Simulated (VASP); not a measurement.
Ge3Se2: single point with PBE

Ge3Se2:

```xyz
10
Lattice="3.2416 1.8715 5.9001 -3.2416 1.8715 5.9001 0.0000 -3.7430 5.9001" Properties=species:S:1:pos:R:3 pbc="T T T"
Ge   -1.2561   -1.8715    7.3751
Ge    2.2488   -0.1521    7.3751
Ge   -0.9927    2.0236    7.3751
Ge    1.2561    1.8715   10.3252
Ge   -2.2488    0.1521   10.3252
Ge    0.9927   -2.0236   10.3252
Se    0.0000    0.0000   15.0839
Se    0.0000    0.0000   11.4666
Se    0.0000    0.0000    2.6165
Se    0.0000    0.0000    6.2337
```

| Quantity | Value |
| --- | --- |
| Program | VASP 6.6.1 |
| Task | single point |
| Functional | PBE |
| Potentials or basis | VASP PAW PBE potentials, release 64 (Ge_d, Se) |
| Cutoff | 500 eV |
| k mesh | 3 × 3 × 3 |
| Occupations | gaussian, width 0.1 eV |
| Spin | no spin polarisation |
| Dipole correction | no |
| Further INCAR settings | ALGO = Normal; EDIFF = 1e-06; NBANDS = 65 |

```
Pressure               : 11.9 GPa
Largest force          : 0.661 eV/Å
Band gap on the k mesh : zero (bands 54 and 55 overlap by 0.84 eV)
```

Forces on the atoms (eV/Å):
```
Ge  -0.422  0.000  0.000
Ge   0.211 -0.366  0.000
Ge   0.211  0.366  0.000
Ge   0.422  0.000  0.000
Ge  -0.211  0.366  0.000
Ge  -0.211 -0.366  0.000
Se   0.000  0.000 -0.661
Se   0.000  0.000  0.661
Se   0.000  0.000  0.661
Se   0.000  0.000 -0.661
```

Stress tensor (GPa, compression positive):
```
13.19  0.00  0.00
 0.00 13.19  0.00
 0.00  0.00  9.36
```

Levels at points of the mesh, in eV from the Fermi level:
| k point | band 49 | band 50 | band 51 | band 52 | band 53 | band 54 | band 55 | band 56 | band 57 | band 58 |
| --- | --- | --- | --- | --- | --- | --- | --- | --- | --- | --- |
| (0.00, 0.00, 0.00) | -3.50 | -0.65 | -0.65 | 0.30 | 0.45 | 0.73 | 0.73 | 1.17 | 1.17 | 1.60 |

Run time: 2.5 min on 1 thread of Intel(R) Xeon(R) Processor (Emerald Rapids) (shared host), peak memory 0.41 GiB.

Caveat: the k points lie up to 0.39 Å⁻¹ apart, too coarse for converged energies and pressures of a metal.
